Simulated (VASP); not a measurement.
# BeRu (P1) in VASP: single point with PBE

Aim: the single point of BeRu with PBE.

Program: VASP 6.6.1. These are calculated values, not measurements. Logs are shortened: lines on timing, memory, paths and dates and some standing lists are left out, and cuts for length are marked.

## Step 1: The cell of the first run

The typed cell holds 2 atoms: a = 2.499 Å, b = 2.499 Å, c = 3.796 Å, α = 90.00°, β = 90.00°, γ = 120.00°.

## Step 2: Single point, PBE (atoms moved at random)

INCAR

```
PREC = Accurate
ENCUT = 520
EDIFF = 1E-7
ISMEAR = -1
SIGMA = 0.05
LREAL = F
LASPH = T
NELM = 100
ALGO = Fast
ISIF = 2
LWAVE = F
LCHARG = F
GGA = PE
NBANDS = 15
```

KPOINTS

```
Automatic mesh
0
Gamma
  12 12 7
```

POSCAR

```
BeRu
1.0
    2.4993717800      0.0000000000      0.0000000000
   -1.2496858900      2.1645194500      0.0000000000
    0.0000000000      0.0000000000      3.7955181000
Be Ru
1 1
Direct
   -0.0429530000      0.0038670000      0.4926470000
    0.6668330000      0.3200500000      0.0023070000
```

Potentials or basis: VASP PAW PBE potentials, release 64 (Be, Ru_pv).

Launch:

```sh
cat potpaw_PBE.64/Be/POTCAR potpaw_PBE.64/Ru_pv/POTCAR > POTCAR
mpirun -np 1 vasp_std > vasp.out
```

OUTCAR:

```text
PREC = Accurate
   ENCUT = 520
   EDIFF = 1E-7
   ISMEAR = -1
   LREAL = F
   LASPH = T
   NELM = 100
   ISIF = 2
   GGA = PE

 ion  position               nearest neighbor table
   1  0.957  0.004  0.493-   2 2.28   2 2.34   2 2.38   2 2.42   2 2.44   2 2.47
   2  0.667  0.320  0.002-   1 2.28   1 2.34   1 2.38   1 2.42   1 2.44   1 2.47

  LATTYP: Found a hexagonal cell.
 ALAT       =     2.4993717800
 C/A-ratio  =     1.5185888432

  Lattice vectors:

 A1 = (   2.4993717800,   0.0000000000,   0.0000000000)
 A2 = (  -1.2496858900,   2.1645194500,   0.0000000000)
 A3 = (   0.0000000000,   0.0000000000,   3.7955181000)

Analysis of symmetry for initial positions (statically):
=====================================================================
 Subroutine PRICEL returns:
 Original cell was already a primitive cell.

 Routine SETGRP: Setting up the symmetry group for a
 hexagonal supercell.

 Subroutine GETGRP returns: Found  1 space group operations
 (whereof  1 operations were pure point group operations)
 out of a pool of 24 trial point group operations.

The static configuration has the point symmetry C_1 .

Analysis of symmetry for dynamics (positions and initial velocities):
=====================================================================
 Subroutine PRICEL returns:
 Original cell was already a primitive cell.

 Routine SETGRP: Setting up the symmetry group for a
 hexagonal supercell.

 Subroutine GETGRP returns: Found  1 space group operations
 (whereof  1 operations were pure point group operations)
 out of a pool of 24 trial point group operations.

The dynamic configuration has the point symmetry C_1 .

 Subroutine INISYM returns: Found  1 space group operations
 (whereof  1 operations are pure point group operations),
 and found     1 'primitive' translations

----------------------------------------------------------------------------------------

                                     Primitive cell

  volume of cell :      20.5335

  direct lattice vectors                    reciprocal lattice vectors
     2.499371780  0.000000000  0.000000000     0.400100540  0.230998155  0.000000000
    -1.249685890  2.164519450  0.000000000     0.000000000  0.461996311  0.000000000
     0.000000000  0.000000000  3.795518100     0.000000000  0.000000000  0.263468642

  length of vectors
     2.499371780  2.499371776  3.795518100     0.461996310  0.461996311  0.263468642

  position of ions in fractional coordinates (direct lattice)
     0.957047000  0.003867000  0.492647000
     0.666833000  0.320050000  0.002307000

  ion indices of the primitive-cell ions
   primitive index   ion index
                 1           1
                 2           2

----------------------------------------------------------------------------------------

 KPOINTS: Automatic mesh

Automatic generation of k-mesh.
 Grid dimensions read from file:
 generate k-points for:   12   12    7

 Generating k-lattice:

  Cartesian coordinates                     Fractional coordinates (reciprocal lattice)
     0.033341712  0.019249846  0.000000000     0.083333333  0.000000000  0.000000000
     0.000000000  0.038499693  0.000000000     0.000000000  0.083333333  0.000000000
     0.000000000  0.000000000  0.037638377     0.000000000  0.000000000  0.142857143

  Length of vectors
     0.038499692  0.038499693  0.037638377

  Shift w.r.t. Gamma in fractional coordinates (k-lattice)
     0.000000000  0.000000000  0.000000000

 Subroutine IBZKPT returns following result:
 ===========================================

 Found    506 irreducible k-points:

 Following reciprocal coordinates:
            Coordinates               Weight
  0.000000  0.000000  0.000000      1.000000
  0.083333  0.000000  0.000000      2.000000
  0.000000  0.083333  0.000000      2.000000
 -0.083333  0.083333  0.000000      2.000000
  0.166667  0.000000  0.000000      2.000000
  0.000000  0.166667  0.000000      2.000000
[... 16 lines left out ...]
  0.166667  0.083333  0.000000      2.000000
 -0.083333  0.250000  0.000000      2.000000
 [... further k-points ...]
   k-points           NKPTS =    506   k-points in BZ     NKDIM =    506   number of bands    NBANDS=     15
   number of dos      NEDOS =    301   number of ions     NIONS =      2
   total plane-waves  NPLWV =  11200
   dimension x,y,z NGX =    20 NGY =   20 NGZ =   28
   dimension x,y,z NGXF=    40 NGYF=   40 NGZF=   56
   ions per type =               1   1
   NGX,Y,Z   is equivalent  to a cutoff of  13.30, 13.30, 12.26 a.u.
   NGXF,Y,Z  is equivalent  to a cutoff of  26.61, 26.61, 24.53 a.u.
 SYSTEM =  unknown system
   PREC   = accura    normal or accurate (medium, high low for compatibility)
   ISTART =      0    job   : 0-new  1-cont  2-samecut
   ICHARG =      2    charge: 1-file 2-atom 10-const
   ISPIN  =      1    spin polarized calculation?
   LNONCOLLINEAR =      F non collinear calculations
   LSORBIT =      F    spin-orbit coupling
   LASPH  =      T    aspherical Exc in radial PAW
   ENCUT  =  520.0 eV  38.22 Ry    6.18 a.u.   4.65  4.65  7.06*2*pi/ulx,y,z
   NELM   =    100;   NELMIN=  2; NELMDL= -5     # of ELM steps
   EDIFF  = 0.1E-06   stopping-criterion for ELM
   LREAL  =      F    real-space projection
   EDIFFG = 0.1E-05   stopping-criterion for IOM
   NSW    =      0    number of steps for IOM
   IBRION =     -1    ionic relax: 0-MD 1-quasi-New 2-CG
   NFREE  =      0    steps in history (QN), initial steepest desc. (CG)
   ISIF   =      2    stress and relaxation
   ISYM   =      2    0-nonsym 1-usesym 2-fastsym
   POTIM  = 0.5000    time-step for ionic-motion
   TEBEG  =    0.0;   TEEND  =   0.0 temperature during run
   PSTRESS=    0.0 pullay stress
   NELECT =      16.0000    total number of electrons
   NUPDOWN=      -1.0000    fix difference up-down
   EMIN   =  10.00;   EMAX   =-10.00  energy-range for DOS
   EFERMI =   0.00;   METHOD = LEGACY
   ISMEAR =    -1;   SIGMA  =   0.05  broadening in eV -4-tet -1-fermi 0-gaus
   EFERMI_NEDOS =   21; number of points for ismear=-14 and -15
   IALGO  =     68    algorithm
   IMIX   =      4    mixing-type and parameters
     AMIX     =   0.40;   BMIX     =  1.00
     AMIX_MAG =   1.60;   BMIX_MAG =  1.00
  volume/ion in A,a.u.               =      10.27        69.28
  Fermi-wavevector in a.u.,A,eV,Ry     =   1.506470  2.846815 30.877748  2.269450
  Thomas-Fermi vector in A             =   2.617183
   LORBIT       =      0    0 simple, 1 ext, 2 COOP (PROOUT), +10 PAW based schemes
   GGA     = PE    functional components
   LHFCALC =     F    Hartree Fock is set to
   AEXX    =    0.0000 exact exchange contribution
   IVDW    =     0    specifies the selected vdW correction
   LEPSILON=     F    determine dielectric tensor
   LRPA    =     F    only Hartree local field effects (RPA)
 non-spin polarized calculation
 RMM-DIIS sequential band-by-band and
  energy-cutoff  :      520.00
  volume of cell :       20.53
 maximum number of plane-waves:       567
   NGX =  9   NGY =  9   NGZ = 15

 number of electron      16.0000004 magnetization

 Free energy of the ion-electron system (eV)
  ---------------------------------------------------
  ext. energy  EPLUGINS =         0.00000000
  ---------------------------------------------------
  free energy    TOTEN  =       -12.62191669 eV

  energy without entropy =      -12.60707997  energy(sigma->0) =      -12.61449833

 E-fermi :  11.0408     XC(G=0): -12.9882

 val. band max:       11.0401043469   @ k =   0.5000  -0.4167   0.2857
 cond. band min:      11.0411672939   @ k =   0.0000   0.3333   0.1429
 fundamental gap:      0.0010629471
 Fermi energy:        11.0407797277

 k-point     1 :       0.0000    0.0000    0.0000
  band No.  band energies     occupation
      1     -31.7351      2.00000
      2     -30.9679      2.00000
      3     -30.9592      2.00000
      4       1.7884      2.00000
      5       5.4259      2.00000
      6       8.6956      2.00000
      7       8.7285      2.00000
      8      10.4300      1.99999
      9      12.0032      0.00000
     10      12.0634      0.00000
     11      20.1040      0.00000
     12      21.9659      0.00000
     13      24.8533      0.00000
     14      25.3794      0.00000
     15      27.5200      0.00000

 k-point     2 :       0.0833    0.0000    0.0000
  band No.  band energies     occupation
      1     -31.7182      2.00000
      2     -31.0784      2.00000
      3     -30.9852      2.00000
      4       2.0104      2.00000
      5       5.6780      2.00000
      6       8.4590      2.00000
      7       8.9993      2.00000
      8       9.6187      2.00000
      9      11.9126      0.00000
     10      12.9379      0.00000
     11      20.0374      0.00000
     12      21.9659      0.00000
     13      24.3324      0.00000
     14      24.6210      0.00000
     15      28.0959      0.00000

 k-point     3 :       0.0000    0.0833    0.0000
  band No.  band energies     occupation
      1     -31.7182      2.00000
      2     -31.0759      2.00000
      3     -30.9878      2.00000
      4       2.0106      2.00000
      5       5.6771      2.00000
      6       8.4647      2.00000
      7       8.9932      2.00000
      8       9.5947      2.00000
      9      11.9270      0.00000
     10      12.9551      0.00000
     11      20.0550      0.00000
     12      21.9659      0.00000
     13      24.2804      0.00000
     14      24.6393      0.00000
     15      28.1400      0.00000
[... 343 lines left out ...]
 k-point    23 :       0.1667    0.0833    0.0000
  band No.  band energies     occupation
      1     -31.6314      2.00000
      2     -31.6094      2.00000
      3     -31.1322      2.00000
      4       3.1816      2.00000
      5       6.6382      2.00000
      6       7.7482      2.00000
      7       7.8115      2.00000
      8      10.7250      1.99639
      9      11.3262      0.00662
     10      15.2785      0.00000
     11      19.1284      0.00000
     12      21.5033      0.00000
     13      21.9665      0.00000
     14      22.7260      0.00000
     15      28.6440      0.00000

 k-point    24 :      -0.0833    0.2500    0.0000
  band No.  band energies     occupation
      1     -31.6307      2.00000
      2     -31.6049      2.00000
      3     -31.1381      2.00000
      4       3.1788      2.00000
      5       6.6278      2.00000
      6       7.6390      2.00000
      7       7.7882      2.00000
      8      10.7067      1.99749
      9      11.4153      0.00112
     10      15.4679      0.00000
     11      19.4340      0.00000
     12      21.5580      0.00000
     13      21.9656      0.00000
     14      22.2288      0.00000
     15      28.7789      0.00000

 [... further k-points ...]

------------------------ aborting loop because EDIFF is reached ----------------------------------------

  FORCE on cell =-STRESS in cart. coord.  units (eV):
  Direction    XX          YY          ZZ          XY          YZ          ZX
  --------------------------------------------------------------------------------------
  -------------------------------------------------------------------------------------
  Total        6.5441512      6.4360184      1.4117531     -0.3561753     -0.0251783      0.0570326
  in kB      510.6231352    502.1858092    110.1554341    -27.7914347     -1.9645975      4.4501070
  external PRESSURE =     374.3214595 kB  Pullay stress =       0.0000000 kB

 VOLUME and BASIS-vectors are now :
 -----------------------------------------------------------------------------
  energy-cutoff  :      520.00
  volume of cell :       20.53
      direct lattice vectors                 reciprocal lattice vectors
     2.499371780  0.000000000  0.000000000     0.400100540  0.230998155  0.000000000
    -1.249685890  2.164519450  0.000000000     0.000000000  0.461996311  0.000000000
     0.000000000  0.000000000  3.795518100     0.000000000  0.000000000  0.263468642

 POSITION                                       TOTAL-FORCE (eV/Angst)
 -----------------------------------------------------------------------------------
      2.38718      0.00837      1.86985         0.395243     -0.153606      0.372384
      1.26670      0.69275      0.00876        -0.395243      0.153606     -0.372384
 -----------------------------------------------------------------------------------
    total drift:                                0.000179      0.000112     -0.000189

  FREE ENERGIE OF THE ION-ELECTRON SYSTEM (eV)
  ---------------------------------------------------
  free  energy   TOTEN  =       -12.6219166898 eV

  energy  without entropy=      -12.6070799676  energy(sigma->0) =      -12.61449833
```

Run time: 63 s. Hardware: 1 thread of Intel Xeon 6975P-C (Granite Rapids), shared host; peak memory 0.26 GiB.

What came out:

```yaml
Free_energy: -12.6219 eV
Pressure: 37.4 GPa
Largest_force: 0.564 eV/Å
Band_gap_on_the_k_mesh: zero (band 8 reaches 11.45 eV, above the bottom of band 9 at 10.78 eV)
```

Forces on the atoms (eV/Å):
```
Be   0.395 -0.154  0.372
Ru  -0.395  0.154 -0.372
```

Caveat: the cell differs from its parent crystal (atoms moved at random).
